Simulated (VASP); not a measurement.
Input of a VASP 6.6.1 run:

The input INCAR:

```
SYSTEM = H3C2N
PREC = Accurate ; ENCUT = 520
EDIFF = 1E-6 ; ISMEAR = -1
SIGMA = 0.02 ; LREAL = Auto
LASPH = .TRUE. ; NELM = 120
ALGO = Normal ; ISIF = 2
LWAVE = .FALSE. ; LCHARG = .FALSE.
GGA = PE ; IVDW = 12
NBANDS = 72 ; GGA_COMPAT = .FALSE.
```

KPOINTS

```
Automatic mesh
0
G
  1 1 1
  0 0 0
```

The input POSCAR:

```
H3C2N
1.0
    8.0517480000      0.0000000000      0.0000000000
    0.0000000000      8.0517480000      0.0000000000
    0.0000000000      0.0000000000      8.0517480000
C N H
12 6 18
Direct
    0.0331759074      0.7419222623      0.4981333306
    0.0943415319      0.6711085237      0.6521839721
    0.7080196966      0.7313588978      0.9006896119
    0.8322361602      0.8094094559      1.0049267516
    0.4671856911      0.5309828924      0.4260339123
    0.5204963075      0.4651317890      0.5850378888
    0.3170120594      0.1123409932      0.7911299290
    0.2739180647      0.1301972161      0.6172611999
    0.0611130990      0.2720460902      0.1281644539
   -0.0673733321      0.3273408436      0.2415006729
    0.5537850552      0.0673396553      0.2350622728
    0.6038377460     -0.0127562905      0.3880737617
    0.1434918779      0.6141675438      0.7755388073
    0.9299616511      0.8744639725      1.0891774168
    0.5632260063      0.4121893518      0.7125601255
    0.2402634775      0.1437668959      0.4775723609
   -0.1721838210      0.3719576791      0.3304978803
    0.6422133760     -0.0793289818      0.5101727323
    0.1244600901      0.8278275683      0.4447562710
    0.0060325137      0.6426275454      0.4087893695
   -0.0824462127      0.8110004472      0.5200109467
    0.6913456491      0.8017876303      0.7846221683
    0.7441899854      0.6038054259      0.8682548869
    0.5883570300      0.7252529741      0.9657907451
    0.5553949034      0.4888982126      0.3301349852
    0.3410671102      0.4871472141      0.3977772681
    0.4697660233      0.6677779097      0.4296430024
    0.4530127055      0.1094576031      0.8028636109
    0.2715715497      0.2212254923      0.8597535143
    0.2616224564     -0.0017352730      0.8417028372
    0.1811548511      0.2712414145      0.1933713096
    0.0335480741      0.1437757455      0.0894844740
    0.0659466397      0.3556949549      0.0200446749
    0.5293462540      0.1988857149      0.2586592782
    0.6533780317      0.0565318351      0.1428590054
    0.4395952907      0.0093436946      0.1882568719
```

Potentials or basis: VASP PAW PBE potentials, release 64 (C, N, H).

The run is started by

```console
$ cat potpaw_PBE.64/C/POTCAR potpaw_PBE.64/N/POTCAR potpaw_PBE.64/H/POTCAR > POTCAR
$ mpirun -np 1 vasp_gam > vasp.out
```

(1) Estimate the dispersion energy per atom.

(2) What does it give for the band gap on the k mesh?

(3) Estimate the largest force.

## Answers

(1) -0.044 eV.

(2) 6.37 eV.

(3) 0.390 eV/Å.

Caveat: the k points lie up to 0.78 Å⁻¹ apart.

The PBE+D3(BJ) single point behind this (36 atoms in its input) took 61 s on one MPI rank of Intel Xeon 8481C. The host was shared with other jobs.
